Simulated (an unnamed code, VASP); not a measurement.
**B3N2Cl in VASP and in the unnamed code**

Contents of INCAR:

```
  ALGO = Normal
  EDIFF = 1E-7
  ENCUT = 520
  GGA = PE
  ISIF = 2
  ISMEAR = 0
  ISPIN = 2
  LASPH = True
  LCHARG = False
  LORBIT = 11
  LREAL = False
  LWAVE = False
  MAGMOM = 0 0 0 1 1 0
  NBANDS = 26
  NELM = 150
  PREC = Accurate
  SIGMA = 0.1
```

Contents of KPOINTS:

```
k-points
0
Gamma
  4 4 4
```

File POSCAR:

```
B3N2Cl
1.0
    4.2008935400      0.0000000000      0.0000000000
    0.0000000000      4.2008935400      0.0000000000
    0.0000000000      0.0000000000      4.6026733000
B N Cl
3 2 1
Direct
    0.0000000000      0.5000000000      0.9923302200
    0.5000000000      0.0000000000      0.9923302200
    0.0000000000      0.0000000000      0.5456385600
    0.0000000000      0.5000000000      0.5133426300
    0.5000000000      0.0000000000      0.5133426300
    0.5000000000      0.5000000000      0.0685945900
```

Input for the unnamed code:

```yaml
crystal:
  lattice:
    - [4.20089354, 0.0, 0.0]
    - [0.0, 4.20089354, 0.0]
    - [0.0, 0.0, 4.6026733]
  atoms:
    - { symbol: B, position: [0.0, 0.5, 0.99233022] }
    - { symbol: B, position: [0.5, 0.0, 0.99233022] }
    - { symbol: B, position: [0.0, 0.0, 0.54563856] }
    - { symbol: "N", position: [0.0, 0.5, 0.51334263], spin: 1.0 }
    - { symbol: "N", position: [0.5, 0.0, 0.51334263], spin: 1.0 }
    - { symbol: Cl, position: [0.5, 0.5, 0.06859459] }
basis:
  ecutwfc: 420
kpoints:
  mp_grid: { grid: [4, 4, 4] }
hamiltonian:
  xc: pbe
scf:
  occupations: { method: gaussian, width: 0.1 }
  lower_state_search: "off"
output:
  forces: true
  stress: true
  eigenvalues: true
  populations: true
magnetization:
  spin_polarized: true
```

Alike in both runs: task single point; functional PBE; k mesh 4 × 4 × 4; occupations gaussian, width 0.1 eV; collinear spin.

```csv
,VASP,unnamed code
version,VASP 6.6.1,unnamed code
potentials or method,"VASP PAW PBE potentials, release 64 (B, N, Cl)","scalar-relativistic, plane waves, PAW"
plane-wave cutoff (eV),520,420
valence electrons in the cell,26,26
```

```tsv
	VASP	unnamed code	unnamed code less VASP
gap on the k mesh at the Fermi level (eV)	none	none	-
pressure (GPa)	-23.9	-22.1	+1.80
traceless stress, the component that is largest in VASP (GPa)	-1.68	-3.12	-1.440
rms of the force components (eV/Å)	0.701	0.663	-0.0383
net moment per atom (μB)	0.03	0.23	+0.204
size of the moment on the site where the two differ most (μB)	0.08	0.63	+0.555
```

The net moments are unlike, so the other rows may belong to different states. Site moments also hang on the region over which each program counts them. Atom by atom the forces differ by 0.039 eV/Å (rms over components). A gap of «none» marks a metal or a gap that the smearing closes.

The k mesh is coarse, so the values compare programs but aren't converged.

Time and hardware:

|  | VASP | unnamed code |
| --- | --- | --- |
| wall time | not given | 15 s |
| run on | 1 core | 1 thread |
| processor | Intel Xeon 6975P-C (Granite Rapids) | Intel Xeon at 2.5 GHz (Skylake/Cascade Lake) |
| launch command | `mpirun -np 1 vasp_std > vasp.out` | `dft run input.yaml --threads 1 --pin off --max-ram 2560MiB --backend cpu --events-out ev --progress --plain --runs-dir out` |

Each run was timed once on a shared host, so it is rough. A run may also have computed things that aren't shown. The unnamed code was a development build. These times show the scale of the cost.
